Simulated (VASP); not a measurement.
# Si (P1) in VASP: a series of runs

Si is run at these levels: PBE+D3(BJ); tasks: single point.

Program: VASP 6.6.1. These are calculated values, not measurements. Logs are shortened: lines on timing, memory, paths and dates and some standing lists are left out, and cuts for length are marked.

## (1) The cell of the first run

The typed cell holds 16 atoms: a = 7.456 Å, b = 7.456 Å, c = 7.456 Å, α = 60.00°, β = 60.00°, γ = 60.00°.

## (2) Single point, PBE+D3(BJ)

INCAR

```
SYSTEM = Si
ALGO = Normal
EDIFF = 1E-6
ENCUT = 520
GGA = PE
ISIF = 2
ISMEAR = -1
IVDW = 12
LASPH = .TRUE.
LCHARG = .FALSE.
LREAL = Auto
LWAVE = .FALSE.
NBANDS = 46
NELM = 60
PREC = Accurate
SIGMA = 0.3
```

KPOINTS

```
k-points
0
G
  2 2 2
  0 0 0
```

POSCAR

```
Si
1.0
    0.0000000000      5.2718640000      5.2718640000
    5.2718640000      0.0000000000      5.2718640000
    5.2718640000      5.2718640000      0.0000000000
Si
16
Direct
    0.0235210923      0.0430777425     -0.0034522894
    0.3181701956      0.2965649341     -0.1760952103
    0.0914477308      0.1798035761      0.2939188113
    0.1068787055      0.0160759079      0.6433113601
   -0.1556375506      0.6586285230     -0.1836542066
    0.0842775914      0.5931678055      0.0654417489
   -0.0790422515      0.4242711876      0.5203851996
   -0.0278933599      0.7599873593      0.3908958956
    0.4847526416     -0.1332450913      0.1515877496
    0.6609806323      0.0939326204      0.1037204298
    0.6204636538      0.0588406681      0.5183934942
    0.7565919758      0.0826368055      0.7560418858
    0.5429199236      0.4687905454     -0.1433458830
    0.4849233592      0.4005129874      0.2617385426
    0.2799768735      0.6672971837      0.5307989736
    0.5364136859      0.7562031190      0.4924444181
```

Potentials or basis: VASP PAW PBE potentials, release 64 (Si).

Started as:

```console
> cat potpaw_PBE.64/Si/POTCAR > POTCAR
> mpirun -np 1 vasp_std > vasp.out
```

OUTCAR:

```text
SYSTEM = Si
   EDIFF = 1E-6
   ENCUT = 520
   GGA = PE
   ISIF = 2
   ISMEAR = -1
   IVDW = 12
   LASPH = .TRUE.
   LREAL = Auto
   NELM = 60
   PREC = Accurate
 IVDW          = 12

 ion  position               nearest neighbor table
   1  0.024  0.043  0.997-  10 2.28   4 2.48   8 2.59   6 2.95   2 2.99  12 3.12
   2  0.318  0.297  0.824-  15 2.51  13 2.72  12 2.72   6 2.86  11 2.88   3 2.90   1 2.99   9 3.00

   3  0.091  0.180  0.294-   4 2.30   7 2.53   6 2.66   9 2.77   2 2.90  12 3.06
   4  0.107  0.016  0.643-  12 2.17   3 2.30   1 2.48   7 2.51  15 2.62  16 2.77
   5  0.844  0.659  0.816-   8 2.62  12 2.73  15 2.87   6 2.90  11 2.95   9 2.98  13 3.04   7 3.14

   6  0.084  0.593  0.065-   3 2.66   7 2.78  13 2.82   8 2.84   2 2.86   5 2.90   1 2.95
   7  0.921  0.424  0.520-   8 2.35   4 2.51   3 2.53  13 2.68  16 2.72  12 2.75   6 2.78   5 3.14

   8  0.972  0.760  0.391-   7 2.35  11 2.55   1 2.59   5 2.62  15 2.63   6 2.84  16 2.96
   9  0.485  0.867  0.152-  16 2.42  10 2.42  15 2.51   3 2.77  12 2.82   5 2.98   2 3.00  14 3.15

  10  0.661  0.094  0.104-   1 2.28  12 2.35   9 2.42  13 2.45  14 2.55  16 2.82  11 2.84
  11  0.620  0.059  0.518-  14 2.38  12 2.55   8 2.55  16 2.74  10 2.84   2 2.88   5 2.95
  12  0.757  0.083  0.756-   4 2.17  10 2.35  11 2.55   2 2.72   5 2.73   7 2.75  13 2.79   9 2.82
                             3 3.06   1 3.12
  13  0.543  0.469  0.857-  10 2.45  16 2.49  14 2.64   7 2.68   2 2.72  12 2.79   6 2.82   5 3.04

  14  0.485  0.401  0.262-  11 2.38  10 2.55  13 2.64  15 2.86   9 3.15
  15  0.280  0.667  0.531-  16 2.17   9 2.51   2 2.51   4 2.62   8 2.63  14 2.86   5 2.87
  16  0.536  0.756  0.492-  15 2.17   9 2.42  13 2.49   7 2.72  11 2.74   4 2.77  10 2.82   8 2.96

  LATTYP: Found a face centered cubic cell.
 ALAT       =    10.5437280000

  Lattice vectors:

 A1 = (   0.0000000000,   5.2718640000,   5.2718640000)
 A2 = (   5.2718640000,   0.0000000000,   5.2718640000)
 A3 = (   5.2718640000,   5.2718640000,   0.0000000000)

Analysis of symmetry for initial positions (statically):
=====================================================================
 Subroutine PRICEL returns:
 Original cell was already a primitive cell.

 Routine SETGRP: Setting up the symmetry group for a
 face centered cubic supercell.

 Subroutine GETGRP returns: Found  1 space group operations
 (whereof  1 operations were pure point group operations)
 out of a pool of 48 trial point group operations.

The static configuration has the point symmetry C_1 .

Analysis of symmetry for dynamics (positions and initial velocities):
=====================================================================
 Subroutine PRICEL returns:
 Original cell was already a primitive cell.

 Routine SETGRP: Setting up the symmetry group for a
 face centered cubic supercell.

 Subroutine GETGRP returns: Found  1 space group operations
 (whereof  1 operations were pure point group operations)
 out of a pool of 48 trial point group operations.

The dynamic configuration has the point symmetry C_1 .

 Subroutine INISYM returns: Found  1 space group operations
 (whereof  1 operations are pure point group operations),
 and found     1 'primitive' translations

----------------------------------------------------------------------------------------

                                     Primitive cell

  volume of cell :     293.0371

  direct lattice vectors                    reciprocal lattice vectors
     0.000000000  5.271864000  5.271864000    -0.094843114  0.094843114  0.094843114
     5.271864000  0.000000000  5.271864000     0.094843114 -0.094843114  0.094843114
     5.271864000  5.271864000  0.000000000     0.094843114  0.094843114 -0.094843114

  length of vectors
     7.455541568  7.455541568  7.455541568     0.164273093  0.164273093  0.164273093

  position of ions in fractional coordinates (direct lattice)
     0.023521092  0.043077743  0.996547711
     0.318170196  0.296564934  0.823904790
     0.091447731  0.179803576  0.293918811
     0.106878706  0.016075908  0.643311360
     0.844362449  0.658628523  0.816345793
     0.084277591  0.593167806  0.065441749
[... 8 lines left out ...]
     0.279976873  0.667297184  0.530798974
     0.536413686  0.756203119  0.492444418

  ion indices of the primitive-cell ions
   primitive index   ion index
                 1           1
                 2           2
                 3           3
                 4           4
                 5           5
                 6           6
[... 8 lines left out ...]
                15          15
                16          16

----------------------------------------------------------------------------------------

 KPOINTS: k-points

Automatic generation of k-mesh.
 Grid dimensions read from file:
 generate k-points for:    2    2    2

 Generating k-lattice:

  Cartesian coordinates                     Fractional coordinates (reciprocal lattice)
    -0.047421557  0.047421557  0.047421557     0.500000000  0.000000000  0.000000000
     0.047421557 -0.047421557  0.047421557     0.000000000  0.500000000  0.000000000
     0.047421557  0.047421557 -0.047421557     0.000000000  0.000000000  0.500000000

  Length of vectors
     0.082136546  0.082136546  0.082136546

  Shift w.r.t. Gamma in fractional coordinates (k-lattice)
     0.000000000  0.000000000  0.000000000

 Subroutine IBZKPT returns following result:
 ===========================================

 Found      8 irreducible k-points:

 Following reciprocal coordinates:
            Coordinates               Weight
  0.000000  0.000000  0.000000      1.000000
  0.500000  0.000000  0.000000      1.000000
  0.000000  0.500000  0.000000      1.000000
  0.000000  0.000000  0.500000      1.000000
  0.500000  0.500000  0.500000      1.000000
  0.500000  0.500000  0.000000      1.000000
  0.000000  0.500000  0.500000      1.000000
  0.500000  0.000000  0.500000      1.000000
   k-points           NKPTS =      8   k-points in BZ     NKDIM =      8   number of bands    NBANDS=     46
   number of dos      NEDOS =    301   number of ions     NIONS =     16
   total plane-waves  NPLWV = 175616
   dimension x,y,z NGX =    56 NGY =   56 NGZ =   56
   dimension x,y,z NGXF=   112 NGYF=  112 NGZF=  112
   ions per type =              16
   NGX,Y,Z   is equivalent  to a cutoff of  12.49, 12.49, 12.49 a.u.
   NGXF,Y,Z  is equivalent  to a cutoff of  24.97, 24.97, 24.97 a.u.
 SYSTEM =  Si
   PREC   = accura    normal or accurate (medium, high low for compatibility)
   ISTART =      0    job   : 0-new  1-cont  2-samecut
   ICHARG =      2    charge: 1-file 2-atom 10-const
   ISPIN  =      1    spin polarized calculation?
   LNONCOLLINEAR =      F non collinear calculations
   LSORBIT =      F    spin-orbit coupling
   LASPH  =      T    aspherical Exc in radial PAW
   ENCUT  =  520.0 eV  38.22 Ry    6.18 a.u.  13.86 13.86 13.86*2*pi/ulx,y,z
   NELM   =     60;   NELMIN=  2; NELMDL= -5     # of ELM steps
   EDIFF  = 0.1E-05   stopping-criterion for ELM
   LREAL  =      T    real-space projection
   EDIFFG = 0.1E-04   stopping-criterion for IOM
   NSW    =      0    number of steps for IOM
   IBRION =     -1    ionic relax: 0-MD 1-quasi-New 2-CG
   NFREE  =      0    steps in history (QN), initial steepest desc. (CG)
   ISIF   =      2    stress and relaxation
   ISYM   =      2    0-nonsym 1-usesym 2-fastsym
   POTIM  = 0.5000    time-step for ionic-motion
   TEBEG  =    0.0;   TEEND  =   0.0 temperature during run
   PSTRESS=    0.0 pullay stress
   NELECT =      64.0000    total number of electrons
   NUPDOWN=      -1.0000    fix difference up-down
   EMIN   =  10.00;   EMAX   =-10.00  energy-range for DOS
   EFERMI =   0.00;   METHOD = LEGACY
   ISMEAR =    -1;   SIGMA  =   0.30  broadening in eV -4-tet -1-fermi 0-gaus
   EFERMI_NEDOS =   21; number of points for ismear=-14 and -15
   IALGO  =     38    algorithm
   IMIX   =      4    mixing-type and parameters
     AMIX     =   0.40;   BMIX     =  1.00
     AMIX_MAG =   1.60;   BMIX_MAG =  1.00
  volume/ion in A,a.u.               =      18.31       123.59
  Fermi-wavevector in a.u.,A,eV,Ry     =   0.985887  1.863057 13.224507  0.971974
  Thomas-Fermi vector in A             =   2.117228
   LORBIT       =      0    0 simple, 1 ext, 2 COOP (PROOUT), +10 PAW based schemes
   GGA     = PE    functional components
   LHFCALC =     F    Hartree Fock is set to
   AEXX    =    0.0000 exact exchange contribution
   IVDW    =    12    specifies the selected vdW correction
   LEPSILON=     F    determine dielectric tensor
   LRPA    =     F    only Hartree local field effects (RPA)
 non-spin polarized calculation
  energy-cutoff  :      520.00
  volume of cell :      293.04
 maximum number of plane-waves:      7880
 NGX is ok and might be reduce to    56

 number of electron      64.0000000 magnetization

 Free energy of the ion-electron system (eV)
  ---------------------------------------------------
  ext. energy  EPLUGINS =         0.00000000
  ---------------------------------------------------
  free energy    TOTEN  =       -76.59062134 eV

  energy without entropy =      -74.28098255  energy(sigma->0) =      -75.43580194

 E-fermi :   6.9477     XC(G=0): -10.0345

 val. band max:        6.9082634008   @ k =   0.0000   0.5000   0.0000
 cond. band min:       6.9910562968   @ k =   0.0000   0.5000   0.5000
 fundamental gap:      0.0827928961
 Fermi energy:         6.9477194947

 k-point     1 :       0.0000    0.0000    0.0000
  band No.  band energies     occupation
      1      -6.0941      2.00000
      2      -3.5674      2.00000
      3      -3.3151      2.00000
      4      -2.9080      2.00000
      5      -2.3769      2.00000
      6      -2.1681      2.00000
[... 36 lines left out ...]
     43       8.8523      0.00349
     44       9.1209      0.00143
[... 287 lines left out ...]
      3      -4.1080      2.00000
      4      -3.2873      2.00000
      5      -3.0087      2.00000
      6      -2.8691      2.00000
[... 36 lines left out ...]
     43      10.2010      0.00004
     44      10.2990      0.00003
 [bands above 44 left out]

------------------------ aborting loop because EDIFF is reached ----------------------------------------

 Edisp (eV)   -5.75027

 E8    (eV) :    -2.3586

  FORCE on cell =-STRESS in cart. coord.  units (eV):
  Direction    XX          YY          ZZ          XY          YZ          ZX
  --------------------------------------------------------------------------------------
  -------------------------------------------------------------------------------------
  Total      -4.45238     2.27072    -0.33406     1.90561     1.71532    -1.54845
  in kB     -24.34336    12.41516    -1.82647    10.41888     9.37850    -8.46614
  external pressure =       -4.58 kB  Pullay stress =        0.00 kB

 VOLUME and BASIS-vectors are now :
 -----------------------------------------------------------------------------
  energy-cutoff  :      520.00
  volume of cell :      293.04
      direct lattice vectors                 reciprocal lattice vectors
     0.000000000  5.271864000  5.271864000    -0.094843114  0.094843114  0.094843114
     5.271864000  0.000000000  5.271864000     0.094843114 -0.094843114  0.094843114
     5.271864000  5.271864000  0.000000000     0.094843114  0.094843114 -0.094843114

 POSITION                                       TOTAL-FORCE (eV/Angst)
 -----------------------------------------------------------------------------------
      5.48076      5.37766      0.35110        -0.040897      1.031944      0.928300
      5.90696      6.02086      3.24080        -0.270260      0.036345      0.057598
      2.49740      2.03160      1.43000        -1.040885     -0.820918      0.304450
      3.47620      3.95490      0.64820        -1.220689      2.398744      1.331489
      7.77586      8.75503      7.92356         0.430638      0.006015     -0.324064
      3.47210      0.78930      3.57140        -0.384059     -0.041295      0.023371
[... 8 lines left out ...]
      6.31620      4.27430      4.99390        -0.251712     -1.688984     -2.520602
      6.58270      5.42400      6.81450         0.902686      2.077500      2.414718
 -----------------------------------------------------------------------------------
    total drift:                               -0.001130      0.001506     -0.000468

  FREE ENERGIE OF THE ION-ELECTRON SYSTEM (eV)
  ---------------------------------------------------
  free  energy   TOTEN  =       -82.3408928763 eV

  energy  without entropy=      -80.0312540833  energy(sigma->0) =      -81.18607348
```

Wall time 2.6 min (1 thread of Intel Xeon Platinum 8259CL at 2.50GHz (Skylake/Cascade Lake), shared host); peak memory 0.4 GiB.

What came out:

```
Free energy                : -82.3409 eV
Pressure                   : -0.5 GPa
Largest force              : 3.311 eV/Å
Band gap on the k mesh     : zero (bands 32 and 33 overlap by 0.54 eV)
Dispersion energy per atom : -0.359 eV
```

Forces on the atoms (eV/Å):
```
Si  -0.041  1.032  0.928
Si  -0.270  0.036  0.058
Si  -1.041 -0.821  0.304
Si  -1.221  2.399  1.331
Si   0.431  0.006 -0.324
Si  -0.384 -0.041  0.023
Si   0.474 -0.248 -0.545
Si   0.785  0.400  0.817
Si  -0.286 -0.834  0.359
Si   0.826  0.077 -0.954
Si  -0.387  0.628 -0.292
Si   0.313 -2.330 -1.980
Si  -0.153 -0.243  0.128
Si   0.302 -0.449  0.252
Si  -0.252 -1.689 -2.521
Si   0.903  2.078  2.415
```

Caveat: the k points lie up to 0.52 Å⁻¹ apart, too coarse for converged energies and pressures of a metal; the atoms stand as in a frame of molecular dynamics; so wide a smearing shifts energies and pressures; semilocal functionals underestimate gaps, and a narrow one can read as zero; forces of over 1 eV/Å act on the atoms, so gaps and moduli don't describe the material at rest.

(Part 1 of 2 ends here.)

The gap in the log of VASP goes by the Fermi energy; the results here count the filled bands.